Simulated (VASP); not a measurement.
Here is a VASP 6.6.1 calculation.

The input POSCAR:

```
AlP
1.0
   -0.0273925721      2.7392572096      2.7392572096
    2.7392572096     -0.0273925721      2.7392572096
    2.7392572096      2.7392572096     -0.0273925721
Al P
1 1
Direct
   -0.0006988778     -0.0006988778     -0.0006988778
    0.2506988778      0.2506988778      0.2506988778
```

The input INCAR.step1:

```
PREC     = Accurate       # precision mode
ENCUT    = 550            # plane-wave cutoff, eV
ISMEAR   = 0              # smearing method
SIGMA    = 0.01           # smearing width, eV
LREAL    = False          # projectors in reciprocal space
LASPH    = True           # aspherical terms in the spheres
NELM     = 120            # most SCF steps
NBANDS   = 11             # bands
GGA      = PE             # functional
ALGO     = Normal         # electronic algorithm
EDIFF    = 1E-5           # SCF threshold, eV
LWAVE    = True           # write WAVECAR
LCHARG   = False          # write CHGCAR
GGA_COMPAT= False
```

Contents of INCAR.step2:

```
PREC     = Accurate       # precision mode
ENCUT    = 550            # plane-wave cutoff, eV
EDIFF    = 1E-6           # SCF threshold, eV
ISMEAR   = 0              # smearing method
SIGMA    = 0.01           # smearing width, eV
LREAL    = False          # projectors in reciprocal space
LASPH    = True           # aspherical terms in the spheres
NELM     = 120            # most SCF steps
ALGO     = Normal         # electronic algorithm
ISIF     = 2              # what is computed and relaxed
LWAVE    = False          # write WAVECAR
LCHARG   = False          # write CHGCAR
METAGGA  = R2SCAN         # meta-GGA
LMIXTAU  = True         
NBANDS   = 11             # bands
ISTART   = 1            
GGA_COMPAT= False
```

Contents of KPOINTS:

```
regular mesh
0
Gamma
  8 8 8
```

Potentials or basis: VASP PAW PBE potentials, release 64 (Al, P).

Run with:

```console
$ cat potpaw_PBE.64/Al/POTCAR potpaw_PBE.64/P/POTCAR > POTCAR
$ cp INCAR.step1 INCAR
$ mpirun -np 1 vasp_std > vasp.out
$ cp INCAR.step2 INCAR
$ mpirun -np 1 vasp_std > vasp.out
```

Q: What does it give for the band gap on the k mesh?

A: 1.87 eV (least direct gap 3.67 eV).

Q: Estimate the pressure.

A: -1.6 GPa.

Stress tensor (GPa, compression positive):
```
-1.60  0.66  0.66
 0.66 -1.60  0.66
 0.66  0.66 -1.60
```

Caveat: the cell differs from its parent crystal (epitaxial 111 strain +1.0%); the PAW data sets were made with another functional, which shifts forces and pressure a little. A k mesh can miss the band edges.

Run time: the r2SCAN single point behind this (2 atoms in its input) took 91 s (wall time) on one MPI rank of Intel Xeon Platinum 8375C (Ice Lake). The host was shared, so the time is rough.
